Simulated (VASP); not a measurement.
# HBr: single point with LDA

Crystal: HBr.

```
H Br
1.0
     0.00000    2.82000    3.03150
     2.77750    0.00000    3.03150
     2.77750    2.82000    0.00000
H Br
1 1
Direct
  0.23469 0.85127 0.78550
  0.26531 0.64873 0.54783
```

```
Program             : VASP 6.6.1
Task                : single point
Functional          : LDA
Potentials or basis : VASP PAW LDA potentials, release 64 (H, Br)
Cutoff              : 520 eV
k mesh              : 7 × 7 × 7
Occupations         : fermi-dirac, width 0.02 eV
Spin                : no spin polarisation
```

| Property | Result |
| --- | --- |
| Pressure | -1.2 GPa |
| Largest force | 0.071 eV/Å |
| Band gap on the k mesh | 3.48 eV, direct |

Forces on the atoms (eV/Å):
```
H   -0.040 -0.059 -0.008
Br   0.040  0.059  0.008
```

Stress tensor (GPa, compression positive):
```
-1.40 -0.82 -0.53
-0.82 -1.04 -0.43
-0.53 -0.43 -1.03
```

Levels at points of the mesh, in eV from the valence-band top:
| k point | band 2 | band 3 | band 4 | band 5 | band 6 | band 7 |
| --- | --- | --- | --- | --- | --- | --- |
| (0.00, 0.00, 0.00) | -3.45 | -0.06 | 0.00 | 3.48 | 7.46 | 10.26 |

Wall time 120 s on 1 thread of Intel Xeon 8259CL (shared host), peak memory 0.22 GiB.

A k mesh can miss the band edges. Expect the measured gap to be larger: semilocal functionals such as LDA lack the derivative discontinuity.
